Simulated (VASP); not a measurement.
A run of VASP 6.6.1:

The input INCAR:

```
ALGO = Normal
EDIFF = 1E-8
ENCUT = 400
GGA_COMPAT = F
ISIF = 2
ISMEAR = 0
LASPH = T
LCHARG = F
LEPSILON = T
LREAL = F
LWAVE = F
NELM = 120
PREC = Accurate
SIGMA = 0.01
```

Contents of KPOINTS:

```
k-points
0
Gamma
  6 6 6
```

Contents of POSCAR:

```
InP
1.0
    4.1443530000      0.0000000000      0.0000000000
    2.0721765000      3.5891149803      0.0000000000
    2.0721765000      1.1963716601      3.3838500547
In P
1 1
Direct
    0.0000000000      0.0000000000      0.0000000000
    0.2500000000      0.2500000000      0.2500000000
```

Potentials or basis: VASP PAW LDA potentials, release 64 (In_d, P).

Launch:

```sh
$ cat potpaw_LDA.64/In_d/POTCAR potpaw_LDA.64/P/POTCAR > POTCAR
$ mpirun -np 1 vasp_std > vasp.out
```

Hardware: 1 thread of Intel Xeon 8481C, on a shared host.

Problem. Estimate the wall time of this run.

Solution. Run time: 2.8 min on 1 thread of Intel Xeon 8481C, on a shared host, peak memory 0.21 GiB. Counts: scf iterations 177, k points 16.
